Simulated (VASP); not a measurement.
# MgF (Cmcm) in VASP: further runs, part 2 of 2

VASP 6.6.1. Earlier steps stand in the parts before.

## (3) Relaxation of cell and atoms, PBE

This run uses another cell than the first one, of 15.95 Å³/atom.

Contents of INCAR:

```
  PREC = Accurate
  ENCUT = 600
  EDIFF = 1E-6
  ISMEAR = 0
  SIGMA = 0.1
  LREAL = F
  LASPH = T
  NELM = 100
  ALGO = Normal
  ISIF = 3
  LWAVE = F
  LCHARG = F
  GGA = PE
  IBRION = 2
  NSW = 90
  EDIFFG = -0.04
```

Contents of KPOINTS:

```
regular mesh
0
Gamma
  6 6 6
```

Contents of POSCAR:

```
MgF
1.0
    1.8251715438     -4.8087742294      0.0000000000
    1.8251715438      4.8087742294      0.0000000000
    0.0000000000      0.0000000000      3.6348262200
Mg F
2 2
Direct
    0.3544000000      0.6456000000      0.7500000000
    0.6456000000      0.3544000000      0.2500000000
    0.0776000000      0.9224000000      0.7500000000
    0.9224000000      0.0776000000      0.2500000000
```

Potentials or basis: VASP PAW PBE potentials, release 64 (Mg, F).

The run is started by

```sh
> cat potpaw_PBE.64/Mg/POTCAR potpaw_PBE.64/F/POTCAR > POTCAR
> mpirun -np 1 vasp_std > vasp.out
```

It took 10 min on 1 thread of Intel Xeon Platinum 8488C (Sapphire Rapids), shared host; peak memory 0.26 GiB.

Results (log left out):

| Quantity | Value |
| --- | --- |
| Free energy | -15.1132 eV |
| Relaxed volume | 13.27 Å³/atom |
| Relaxed cell | a = 6.583 Å, b = 6.583 Å, c = 2.902 Å, α = 90.00°, β = 90.00°, γ = 155.04° |
| Space group after relaxing (to 0.1 Å) | Cmcm (No. 63) |
| Energy gained by relaxing | 560.3 meV/atom |
| Ionic steps | 22 |
| Pressure after relaxing | -0.2 GPa |
| Largest force after relaxing | 0.031 eV/Å |
| Band gap on the k mesh | zero (bands 9 and 10 overlap by 3.06 eV) |

Forces on the atoms (eV/Å):
```
Mg   0.000  0.031  0.000
Mg   0.000 -0.031  0.000
F    0.000 -0.027  0.000
F    0.000  0.027  0.000
```

Stress tensor (GPa, compression positive):
```
-0.23  0.00  0.00
 0.00 -0.11  0.00
 0.00  0.00 -0.29
```

Step by step:
```
step  energy change (eV)  largest force (eV/Å)  pressure (GPa)  volume (Å³)
   1              0.0000                1.3161           -4.91        63.80
   2             -0.5786                0.4435           -2.68        59.26
   3             -0.8460                0.1837            0.91        55.43
   4             -0.3619                1.2216           16.07        47.64
   5             -0.8761                0.3791            2.70        54.07
   6             -1.1165                0.5047            1.39        54.95
   7             -1.3452                0.5427            1.29        56.26
   8             -1.3907                0.5481            0.84        56.06
   9             -1.5745                0.4504           -0.21        56.81
  10             -1.7484                0.6837           -1.97        57.78
  11             -1.8931                0.7375           -1.77        56.95
  12             -2.0612                0.7388           -0.07        54.31
  13             -2.1255                0.5870           -0.48        53.83
  14             -2.1146                0.9271           -0.51        52.37
  15             -2.1754                0.3651           -0.70        53.25
  16             -2.1771                0.4740           -0.65        53.08
  17             -2.2285                0.2944            0.28        52.26
  18             -2.2306                0.2594            0.60        52.05
  19             -2.2390                0.0985            0.37        52.50
  20             -2.2404                0.0902            0.22        52.82
  21             -2.2405                0.0817            0.24        52.79
  22             -2.2412                0.0309           -0.21        53.07
```

Final structure:
```
Mg F
1.0
     1.42256   -6.42777    0.00000
     1.42256    6.42777    0.00000
     0.00000    0.00000    2.90173
Mg F
2 2
Direct
  0.34430 0.65571 0.75000
  0.65571 0.34430 0.25000
  0.08796 0.91204 0.75000
  0.91204 0.08796 0.25000
```

Levels at points of the mesh, in eV from the Fermi level:
| k point | band 6 | band 7 | band 8 | band 9 | band 10 | band 11 | band 12 | band 13 |
| --- | --- | --- | --- | --- | --- | --- | --- | --- |
| (0.00, 0.00, 0.00) | -6.89 | -6.77 | -6.72 | -4.38 | 1.43 | 1.81 | 7.47 | 8.16 |
| (0.50, 0.00, 0.00) | -6.90 | -6.63 | -6.60 | -0.51 | -0.37 | 4.97 | 4.98 | 5.78 |
| (0.50, 0.50, 0.00) | -6.92 | -6.78 | -6.71 | -3.54 | -0.34 | 4.09 | 5.98 | 7.67 |
| (0.00, 0.00, 0.50) | -7.09 | -6.69 | -6.69 | -0.51 | -0.51 | 5.14 | 5.14 | 6.15 |
| (0.50, 0.00, 0.50) | -8.40 | -6.68 | -6.68 | 2.40 | 2.40 | 3.90 | 3.90 | 6.06 |
| (0.50, 0.50, 0.50) | -6.99 | -6.69 | -6.69 | -0.66 | -0.66 | 4.65 | 4.65 | 7.94 |

Caveat: the volume moved by over 15 % at a fixed basis, so the end points are rough.

## (4) Single point, PBE

This run uses another cell than the first one, of 15.68 Å³/atom.

Contents of INCAR:

```
PREC = Accurate
ENCUT = 520
EDIFF = 1E-7
ISMEAR = 0
SIGMA = 0.1
LREAL = F
LASPH = T
NELM = 60
ALGO = Normal
ISIF = 2
LWAVE = F
LCHARG = F
GGA = PE
NBANDS = 17
```

Contents of KPOINTS:

```
Automatic mesh
0
Gamma
  16 16 16
```

Contents of POSCAR:

```
MgF
1.0
    1.4290555974     -7.6671358992      0.0000000000
    1.4290555974      7.6671358992      0.0000000000
    0.0000000000      0.0000000000      2.8621902177
Mg F
2 2
Direct
    0.3331531279      0.6668468721      0.7500000000
    0.6668468721      0.3331531279      0.2500000000
    0.1083900261      0.8916099739      0.7500000000
    0.8916099739      0.1083900261      0.2500000000
```

The run is started by

```sh
> cat potpaw_PBE.64/Mg/POTCAR potpaw_PBE.64/F/POTCAR > POTCAR
> mpirun -np 1 vasp_std > vasp.out
```

Wall time 12 min (1 thread of Intel Xeon Platinum 8488C (Sapphire Rapids), shared host); peak memory 0.76 GiB.

Results (log left out):

| Quantity | Value |
| --- | --- |
| Free energy | -15.3667 eV |
| Pressure | -0.4 GPa |
| Largest force | 0.022 eV/Å |
| Band gap on the k mesh | zero (bands 9 and 10 overlap by 3.07 eV) |

Forces on the atoms (eV/Å):
```
Mg   0.000 -0.015  0.000
Mg   0.000  0.015  0.000
F    0.000 -0.022  0.000
F    0.000  0.022  0.000
```

Stress tensor (GPa, compression positive):
```
-0.42  0.00  0.00
 0.00 -0.32  0.00
 0.00  0.00 -0.43
```

Levels at points of the mesh, in eV from the Fermi level:
| k point | band 6 | band 7 | band 8 | band 9 | band 10 | band 11 | band 12 | band 13 |
| --- | --- | --- | --- | --- | --- | --- | --- | --- |
| (0.00, 0.00, 0.00) | -7.12 | -7.11 | -7.11 | -4.62 | 0.17 | 1.20 | 6.31 | 6.97 |
| (0.50, 0.00, 0.00) | -7.33 | -6.98 | -6.96 | -0.95 | -0.91 | 4.28 | 4.48 | 5.06 |
| (0.50, 0.50, 0.00) | -7.12 | -7.11 | -7.11 | -4.36 | -0.68 | 2.73 | 4.17 | 7.45 |
| (0.00, 0.00, 0.50) | -7.44 | -6.96 | -6.96 | -0.92 | -0.92 | 4.41 | 4.41 | 5.55 |
| (0.50, 0.00, 0.50) | -8.62 | -7.08 | -7.08 | 2.11 | 2.11 | 3.60 | 3.60 | 5.82 |
| (0.50, 0.50, 0.50) | -7.43 | -6.96 | -6.96 | -0.96 | -0.96 | 4.26 | 4.26 | 6.30 |

## (5) Relaxation of cell and atoms, PBE

Contents of INCAR:

```
ALGO = Fast
EDIFF = 1E-6
EDIFFG = -0.01
ENCUT = 600
GGA = PE
IBRION = 2
ISIF = 3
ISMEAR = 0
LASPH = T
LCHARG = F
LREAL = F
LWAVE = F
NELM = 100
NSW = 100
PREC = Accurate
SIGMA = 0.1
```

Contents of KPOINTS:

```
k-points
0
Gamma
  16 16 16
```

Contents of POSCAR:

```
MgF
1.0
    1.4250289432     -7.5259118073      0.0000000000
    1.4250289432      7.5259118073      0.0000000000
    0.0000000000      0.0000000000      2.8554607122
Mg F
2 2
Direct
    0.3330678513      0.6669321487      0.7500000000
    0.6669321487      0.3330678513      0.2500000000
    0.1060958296      0.8939041704      0.7500000000
    0.8939041704      0.1060958296      0.2500000000
```

Potentials or basis: VASP PAW PBE potentials, release 64 (Mg, F).

The run is started by

```sh
> cat potpaw_PBE.64/Mg/POTCAR potpaw_PBE.64/F/POTCAR > POTCAR
> mpirun -np 1 vasp_std > vasp.out
```

OUTCAR:

```text
EDIFF = 1E-6
   EDIFFG = -0.01
   ENCUT = 600
   GGA = PE
   IBRION = 2
   ISIF = 3
   ISMEAR = 0
   LASPH = T
   LREAL = F
   NELM = 100
   NSW = 100
   PREC = Accurate

 ion  position               nearest neighbor table
   1  0.333  0.667  0.750-   4 2.22   4 2.22   4 2.22   4 2.22   2 3.21   2 3.21   2 3.21   2 3.21

   2  0.667  0.333  0.250-   3 2.22   3 2.22   3 2.22   3 2.22   1 3.21   1 3.21   1 3.21   1 3.21

   3  0.106  0.894  0.750-   2 2.22   2 2.22   2 2.22   2 2.22
   4  0.894  0.106  0.250-   1 2.22   1 2.22   1 2.22   1 2.22

  LATTYP: Found a base centered orthorhombic cell.
 ALAT       =     2.8500578864
 B/A-ratio  =     5.2812343519
 C/A-ratio  =     1.0018956898

  Lattice vectors:

 A1 = (   1.4250289432,  -7.5259118073,   0.0000000000)
 A2 = (   1.4250289432,   7.5259118073,   0.0000000000)
 A3 = (   0.0000000000,   0.0000000000,   2.8554607122)
[... 473 lines left out ...]
      5      -3.3942      2.00000
      6      -3.3803      2.00000
      7      -3.3672      2.00000
      8      -3.3637      2.00000
      9      -0.8748      2.00000
     10       4.0143      0.00111
     11       5.0000      0.00000
     12      10.1798      0.00000
     13      11.0347      0.00000
[... 354 lines left out ...]
  band No.  band energies     occupation
      1     -22.5864      2.00000
      2     -22.5563      2.00000
      3      -4.8876      2.00000
      4      -3.9554      2.00000
      5      -3.3942      2.00000
      6      -3.3804      2.00000
      7      -3.3673      2.00000
      8      -3.3636      2.00000
      9      -0.8640      2.00000
     10       3.9499      0.01873
     11       5.0784      0.00000
     12      10.0215      0.00000
     13      11.1938      0.00000

 [... further k-points ...]

------------------------ aborting loop because EDIFF is reached ----------------------------------------

  FORCE on cell =-STRESS in cart. coord.  units (eV):
  Direction    XX          YY          ZZ          XY          YZ          ZX
  --------------------------------------------------------------------------------------
  -------------------------------------------------------------------------------------
  Total       -0.0024180     -0.0175388     -0.0034564      0.0000000      0.0000000      0.0000000
  in kB       -0.0630955     -0.4576536     -0.0901897      0.0000000      0.0000000      0.0000000
  external PRESSURE =      -0.2036463 kB  Pullay stress =       0.0000000 kB
[... 19 lines left out ...]
  FREE ENERGIE OF THE ION-ELECTRON SYSTEM (eV)
  ---------------------------------------------------
  free  energy   TOTEN  =       -15.3699598636 eV

  energy  without entropy=      -15.3658369617  energy(sigma->0) =      -15.36789841

 reached required accuracy - stopping structural energy minimisation
```

OSZICAR:

```text
N       E                     dE             d eps       ncg     rms          rms(c)
DAV:   1     0.112034527054E+03    0.11203E+03   -0.96710E+03 17098   0.135E+03
DAV:   2    -0.889417137550E+01   -0.12093E+03   -0.11458E+03 21564   0.270E+02
DAV:   3    -0.166872341491E+02   -0.77931E+01   -0.77480E+01 20832   0.769E+01
DAV:   4    -0.167409272610E+02   -0.53693E-01   -0.53682E-01 19857   0.724E+00
[... 56 lines left out ...]
DAV:   1    -0.153702219402E+02   -0.27177E-03   -0.43186E-03 18747   0.722E-01    0.133E-01
RMM:   2    -0.153699629495E+02    0.25899E-03   -0.12261E-03 17095   0.309E-01    0.151E-02
RMM:   3    -0.153699621366E+02    0.81290E-06   -0.45005E-05 17234   0.579E-02    0.771E-03
RMM:   4    -0.153699600351E+02    0.21015E-05   -0.74206E-06 16971   0.289E-02    0.429E-03
RMM:   5    -0.153699598636E+02    0.17156E-06   -0.14687E-06  9868   0.106E-02
   8 F= -.15369960E+02 E0= -.15367898E+02  d E =-.570343E-03
```

Wall time 67 min (1 thread of Oxide Virtual Turin-like, shared host); peak memory 0.79 GiB.

Results:

```yaml
Free_energy: -15.3700 eV
Relaxed_volume: 15.35 Å³/atom
Relaxed_cell: a = 7.681 Å, b = 7.681 Å, c = 2.855 Å, α = 90.00°, β = 90.00°, γ = 158.62°
Space_group_after_relaxing_to_0.1_Å: Cmcm (No. 63)
Energy_gained_by_relaxing: 0.8 meV/atom
Ionic_steps: 8
Pressure_after_relaxing: 0.0 GPa
Largest_force_after_relaxing: 0.007 eV/Å
Band_gap_on_the_k_mesh: zero (bands 9 and 10 overlap by 3.08 eV)
```

Forces on the atoms (eV/Å):
```
Mg   0.000 -0.007  0.000
Mg   0.000  0.007  0.000
F    0.000  0.005  0.000
F    0.000 -0.005  0.000
```

Step by step:
```
step  energy change (eV)  largest force (eV/Å)  pressure (GPa)  volume (Å³)
   1              0.0000                0.1574           -0.21        61.25
   2             -0.0023                0.0739            0.16        61.07
   3             -0.0026                0.0379            0.29        61.00
   4             -0.0026                0.0321            0.31        60.98
   5             -0.0031                0.0171            0.06        61.24
   6             -0.0032                0.0124            0.05        61.32
   7             -0.0032                0.0033           -0.10        61.47
   8             -0.0032                0.0074           -0.02        61.40
```

Final structure:
```xyz
4
Lattice="1.4249 -7.5478 0.0000 1.4249 7.5478 0.0000 0.0000 0.0000 2.8546" Properties=species:S:1:pos:R:3 pbc="T T T"
Mg    1.4249    2.5031    2.1410
Mg    1.4249   -2.5031    0.7137
F     1.4249    5.9404    2.1410
F     1.4249   -5.9404    0.7137
```

## (6) Summary

| task | cell | k mesh | cutoff (eV) | gap on the mesh (eV) | pressure (GPa) | relaxed volume (Å³/atom) | largest force (eV/Å) |
| --- | --- | --- | --- | --- | --- | --- | --- |
| single point | a = 7.660, b = 7.660, c = 2.855 Å, angles 90.0, 90.0, 158.6°, 4 atoms, atomic positions A | 6 × 6 × 6 | 520 | none | -0.3 | - | 0.02 |
| relaxation of cell and atoms | relaxed from a = 5.143, b = 5.143, c = 3.635 Å, angles 90.0, 90.0, 138.4°, 4 atoms, atomic positions B | 6 × 6 × 6 | 600 | none | -0.2 | 13.27 | 0.03 |
| single point | a = 7.799, b = 7.799, c = 2.862 Å, angles 90.0, 90.0, 158.9°, 4 atoms, atomic positions C | 16 × 16 × 16 | 520 | none | -0.4 | - | 0.02 |
| relaxation of cell and atoms | relaxed from a = 7.660, b = 7.660, c = 2.855 Å, angles 90.0, 90.0, 158.6°, 4 atoms, atomic positions A | 16 × 16 × 16 | 600 | none | 0.0 | 15.35 | 0.01 |

Alike in all rows: level PBE; potentials or basis VASP PAW PBE potentials, release 64 (Mg, F); no spin polarisation; smearing gaussian 0.1 eV.

Caveats: some runs use coarse meshes; the volume moved by over 15 % at a fixed basis, so the end points are rough (at least some runs).

Total energies depend on the potentials used, so only differences within one code and one set of settings carry meaning.
